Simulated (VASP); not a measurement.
MgS: single point with PBEsol

Crystal: MgS.

```
Mg S
1.0
     3.62244    0.00000    0.00000
     0.00000    3.62244    0.00000
     0.00000    0.00000    5.22945
Mg S
2 2
Direct
  0.00000 0.00000 0.00000
  0.50000 0.50000 0.50000
  0.50000 0.50000 0.00000
  0.00000 0.00000 0.50000
```

```json
{"Program": "VASP 6.6.1", "Task": "single point", "Functional": "PBEsol", "Potentials or basis": "VASP PAW PBE potentials, release 64 (Mg, S)", "Cutoff": "600 eV", "k mesh": "6 × 6 × 6", "Occupations": "gaussian, width 0.02 eV", "Spin": "no spin polarisation"}
```

The pressure is 1.0 GPa and the band gap on the k mesh is 2.67 eV.

Stress tensor (GPa, compression positive):
```
 1.79  0.00  0.00
 0.00  1.79  0.00
 0.00  0.00 -0.66
```

Levels at points of the mesh, in eV from the valence-band top:
```
           k point  band 5  band 6  band 7  band 8  band 9  band 10  band 11  band 12
(0.00, 0.00, 0.00)   -1.76   -0.09   -0.09    0.00    2.78     3.74     4.15     7.64
(0.50, 0.00, 0.00)   -2.50   -2.50   -0.69   -0.69    5.64     5.64     7.63     7.63
(0.50, 0.50, 0.00)   -1.95   -1.95   -1.77   -1.77    2.67     2.67     4.08     4.08
(0.00, 0.00, 0.50)   -1.05   -1.05   -1.05   -1.05    4.94     4.94     5.37     5.37
(0.50, 0.00, 0.50)   -0.72   -0.72   -0.65   -0.65    4.37     4.37     6.70     6.70
(0.50, 0.50, 0.50)   -3.49   -3.49   -2.43   -2.43    5.13     5.13     7.71     7.71
```

Run time: 30 s on 1 thread of Intel(R) Xeon(R) Processor (Emerald Rapids), on a shared host, peak memory 0.21 GiB.

Caveat: the PAW data sets were made with another functional, which shifts forces and pressure a little. A k mesh can miss the band edges.
